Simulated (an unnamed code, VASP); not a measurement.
**One calculation of MnO2, two programs**

```
Mn O
1.0
     4.42283    0.00000    0.00000
     0.00000    4.42283    0.00000
     0.00000    0.00000    2.90735
Mn O
2 4
Direct
  0.00000 0.00000 0.00000
  0.50000 0.50000 0.50000
  0.30400 0.30400 0.00000
  0.69600 0.69600 0.00000
  0.80400 0.19600 0.50000
  0.19600 0.80400 0.50000
```

Alike in both runs: task single point; functional PBEsol; k mesh 5 × 5 × 8; collinear spin.

|  | VASP | unnamed code |
| --- | --- | --- |
| version | VASP 6.6.1 | unnamed code |
| potentials or method | VASP PAW PBE potentials, release 64 (Mn_pv, O) | PAW plane waves |
| plane-wave cutoff (eV) | 600 | 420 |
| occupations | fermi-dirac, width 0.1 eV | fermi-dirac |
| valence electrons in the cell | 50 | 54 |

The unnamed code gave:

```
pressure (GPa)                                                : -8.9
traceless stress, the component that is largest in VASP (GPa) : -4.00
rms of the force components (eV/Å)                            : 0.146
net moment per atom (μB)                                      : 0.99
size of the moment on the site where the two differ most (μB) : 2.40
```

Estimate VASP's values.

pressure (GPa): -8.3; traceless stress, the component that is largest in VASP (GPa): -3.85; rms of the force components (eV/Å): 0.136; net moment per atom (μB): 0.99; size of the moment on the site where the two differ most (μB): 2.71.

VASP's potentials were made for PBE, not for PBEsol. Site moments also hang on the region over which each program counts them. Atom by atom the forces differ by 0.009 eV/Å (rms over components). VASP's potentials hold 50 valence electrons a cell and the unnamed code's 54, so a difference there can come from the potentials and not from the codes. The unnamed code's warnings: stability check not made.
